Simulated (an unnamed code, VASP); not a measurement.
# Two plane-wave programs on KSc3Si4

Contents of INCAR:

```
SYSTEM = KSc3Si4
PREC = Accurate
ENCUT = 520
EDIFF = 1E-6
ISMEAR = 0
SIGMA = 0.1
LREAL = .FALSE.
LASPH = .TRUE.
NELM = 150
ALGO = Normal
ISIF = 2
LWAVE = .FALSE.
LCHARG = .FALSE.
ISPIN = 2
MAGMOM = 0 1 1 1 0 0 0 0
LORBIT = 11
LMAXMIX = 4
GGA = PE
NBANDS = 43
```

Contents of KPOINTS:

```
regular mesh
0
G
  4 4 4
  0 0 0
```

The input POSCAR:

```
KSc3Si4
1.0
   -3.4114074509      3.4114074509      3.4114074509
    3.4114074509     -3.4114074509      3.4114074509
    3.4114074509      3.4114074509     -3.4114074509
K Sc Si
1 3 4
Direct
    0.0000000000      0.0000000000      0.0000000000
    0.5000000000      0.5000000000      0.0000000000
    0.5000000000      0.0000000000      0.5000000000
    0.0000000000      0.5000000000      0.5000000000
    0.5000000000      0.5000000000      0.5000000000
    0.0000000000      0.0000000000      0.5000000000
    0.0000000000      0.5000000000      0.0000000000
    0.5000000000      0.0000000000      0.0000000000
```

Input for the unnamed code:

```yaml
crystal:
  lattice:
    - [-3.4114074509, 3.4114074509, 3.4114074509]
    - [3.4114074509, -3.4114074509, 3.4114074509]
    - [3.4114074509, 3.4114074509, -3.4114074509]
  atoms:
    - { symbol: K, position: [0.0, 0.0, 0.0] }
    - { symbol: Sc, position: [0.5, 0.5, 0.0], spin: 1.0 }
    - { symbol: Sc, position: [0.5, 0.0, 0.5], spin: 1.0 }
    - { symbol: Sc, position: [0.0, 0.5, 0.5], spin: 1.0 }
    - { symbol: Si, position: [0.5, 0.5, 0.5] }
    - { symbol: Si, position: [0.0, 0.0, 0.5] }
    - { symbol: Si, position: [0.0, 0.5, 0.0] }
    - { symbol: Si, position: [0.5, 0.0, 0.0] }
basis:
  ecutwfc: 420
kpoints:
  mp_grid: { grid: [4, 4, 4] }
hamiltonian:
  xc: pbe
scf:
  occupations: { method: gaussian, width: 0.1 }
  lower_state_search: "off"
output:
  forces: true
  stress: true
  eigenvalues: true
  populations: true
magnetization:
  spin_polarized: true
```

Alike in both runs: task single point; functional PBE; k mesh 4 × 4 × 4; occupations gaussian, width 0.1 eV; collinear spin.

```csv
,VASP,unnamed code
version,VASP 6.6.1,unnamed code
potentials or method,"VASP PAW PBE potentials, release 64 (K_sv, Sc_sv, Si)","scalar-relativistic, plane waves, PAW"
plane-wave cutoff (eV),520,420
valence electrons in the cell,58,58
```

VASP gave:

```
gap on the k mesh at the Fermi level (eV) : none
pressure (GPa)                            : -0.2
net moment per atom (μB)                  : 0.00
```

Task: Which values does the unnamed code return?

Result: gap on the k mesh at the Fermi level (eV): none; pressure (GPa): -0.3; net moment per atom (μB): 0.00.

A gap of «none» marks a metal or a gap that the smearing closes. The unnamed code's warnings: seeded moment not kept.

Time and hardware:

|  | unnamed code | VASP |
| --- | --- | --- |
| wall time | 17 s | not given |
| run on | 1 thread | 1 core |
| processor | Arm Neoverse V1 | AMD EPYC 7R13 (Zen 3) |
| launch command | `dft run input.yaml --threads 1 --pin off --max-ram 2048MiB --backend cpu --events-out ev --progress --plain --runs-dir out` | `mpirun -np 1 vasp_std > vasp.out` |

Each time is that of a single run on a shared host, so it is rough. A run may also have computed things that aren't shown. The unnamed code was a development build.
